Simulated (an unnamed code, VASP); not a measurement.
# CeO2 in VASP and in the unnamed code

POSCAR

```
CeO2
1.0
    0.0000000000      2.7659251724      2.7659251724
    2.7659251724      0.0000000000      2.7659251724
    2.7659251724      2.7659251724      0.0000000000
Ce O
1 2
Direct
    0.0000000000      0.0000000000      0.0000000000
    0.2500000000      0.2500000000      0.2500000000
    0.7500000000      0.7500000000      0.7500000000
```

The input INCAR.step1:

```
PREC = Accurate
ENCUT = 520
EDIFF = 1E-5
ISMEAR = -1
SIGMA = 0.05
LREAL = False
LASPH = True
NELM = 100
ALGO = Normal
ISIF = 2
LWAVE = True
LCHARG = False
NBANDS = 19
GGA = PE
```

INCAR.step2

```
PREC = Accurate
ENCUT = 520
EDIFF = 1E-7
ISMEAR = -1
SIGMA = 0.05
LREAL = False
LASPH = True
NELM = 100
ALGO = Normal
ISIF = 2
LWAVE = False
LCHARG = False
GGA = PE
LHFCALC = True
HFSCREEN = 0.2079
PRECFOCK = Normal
NBANDS = 19
ISTART = 1
```

KPOINTS

```
regular mesh
0
Gamma
  4 4 4
```

Input for the unnamed code:

```yaml
crystal:
  lattice:
    - [0.0, 2.765925172429, 2.765925172429]
    - [2.765925172429, 0.0, 2.765925172429]
    - [2.765925172429, 2.765925172429, 0.0]
  atoms:
    - { symbol: Ce, position: [0.0, 0.0, 0.0] }
    - { symbol: O, position: [0.25, 0.25, 0.25] }
    - { symbol: O, position: [0.75, 0.75, 0.75] }
kpoints:
  mp_grid: { grid: [4, 4, 4] }
hamiltonian:
  xc: hse06
  pseudopotentials: { kind: paw }
scf:
  occupations: { method: fermi_dirac, width: 0.05 }
  convergence: { dr2_threshold: "1e-10 eV" }
  exx: { energy_threshold: "3e-8 eV" }
output:
  forces: true
  stress: true
  eigenvalues: true
```

Alike in both runs: task single point; functional HSE06; k mesh 4 × 4 × 4; occupations fermi-dirac, width 0.05 eV; no spin polarisation.

|  | VASP | unnamed code |
| --- | --- | --- |
| version | VASP 6.6.1 | unnamed-code development build |
| potentials or method | VASP PAW PBE potentials, release 64 (Ce, O), cutoff 520 eV | plane waves, PAW datasets (generated soft set 1) |
| valence electrons in the cell | 24 | 24 |

|  | VASP | unnamed code | unnamed code less VASP |
| --- | --- | --- | --- |
| gap on the k mesh at the Fermi level (eV) | 3.26 | 3.31 | +0.049 |

The functional is the same, so the differences come from potentials, cutoffs and numerics.

The k mesh is coarse, so the values compare programs but aren't converged. Spin-orbit coupling is off throughout.

The command was `mpirun -np 1 vasp_std > vasp.out`.
